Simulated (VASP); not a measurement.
Wanted: the native input for a VASP 6.6.1 run.

```
Task                   : single point
Functional             : PBE
Potentials or basis    : VASP PAW PBE potentials, release 64 (Li_sv)
Cutoff                 : 520 eV
k mesh                 : 32 × 32 × 32
Occupations            : fermi-dirac, width 0.0612256 eV
Spin                   : no spin polarisation
Dipole correction      : no
Further INCAR settings : ALGO = Normal; EDIFF = 1e-06; NBANDS = 10
```

The structure of Li lies in POSCAR:

```
Li
1.0
    0.0000000000      2.9891469623      2.9891469623
    2.9891469623      0.0000000000      2.9891469623
    2.9891469623      2.9891469623      0.0000000000
Li
2
Direct
    0.0000000000      0.0000000000      0.0000000000
    0.2500000000      0.2500000000      0.2500000000
```

This isn't the form of Li at room conditions, which is bcc.

The input as run:

INCAR

```
PREC = Accurate
ENCUT = 520
EDIFF = 1E-6
ISMEAR = -1
SIGMA = 0.06122561905347299
LREAL = False
LASPH = True
NELM = 60
ALGO = Normal
ISIF = 2
LWAVE = False
LCHARG = False
GGA = PE
NBANDS = 10
```

KPOINTS

```
regular mesh
0
Gamma
  32 32 32
```

Potentials or basis: VASP PAW PBE potentials, release 64 (Li_sv).

Run with:

```bash
$ cat potpaw_PBE.64/Li_sv/POTCAR > POTCAR
$ mpirun -np 1 vasp_std > vasp.out
```

Results of the run:

```json
{"Band gap on the k mesh": "zero (bands 3 and 4 overlap by 0.98 eV)"}
```

It took 4.3 min on 1 thread of Intel(R) Xeon(R) 6975P-C (Granite Rapids), with other jobs on the host, peak memory 0.44 GiB.
